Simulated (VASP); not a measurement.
**NbTeS: single point with PBE+D3(BJ)**

NbTeS, a slab with vacuum:

```
Nb S Te
1.0
     3.44000    0.00000    0.00000
    -1.72000    2.97913    0.00000
     0.00000    0.00000   32.00000
Nb S Te
1 1 1
Direct
  0.00000 0.00000 0.50570
  0.33333 0.66667 0.55004
  0.66667 0.33333 0.44426
```

```json
{
 "Program": "VASP 6.6.1",
 "Task": "single point",
 "Functional": "PBE",
 "Dispersion": "D3(BJ)",
 "Potentials or basis": "VASP PAW PBE potentials, release 64 (Nb_sv, S, Te)",
 "Cutoff": "400 eV",
 "k mesh": "15 × 15 × 1",
 "Occupations": "gaussian, width 0.1 eV",
 "Spin": "no spin polarisation"
}
```

- Largest force: 0.289 eV/Å
- Band gap on the k mesh: zero (an odd number of electrons rules out a gap without spin polarisation)
- Dispersion energy per atom: -0.358 eV

Forces on the atoms (eV/Å):
```
Nb   0.000  0.000 -0.054
S    0.000  0.000  0.289
Te   0.000  0.000 -0.235
```

Levels at points of the mesh, in eV from the Fermi level:
| k point | band 10 | band 11 | band 12 | band 13 | band 14 | band 15 | band 16 | band 17 |
| --- | --- | --- | --- | --- | --- | --- | --- | --- |
| (0.00, 0.00, 0.00) | -2.84 | 0.06 | 0.06 | 0.33 | 1.01 | 1.01 | 3.61 | 4.08 |

Wall time 3.3 min on 1 thread of Intel(R) Xeon(R) Processor (Emerald Rapids) (shared host), peak memory 0.42 GiB.

Caveat: spin-orbit coupling is left out, which moves the levels of the heavy elements; an odd number of electrons without spin polarisation forces a metal; a magnetic or distorted state may lie lower.
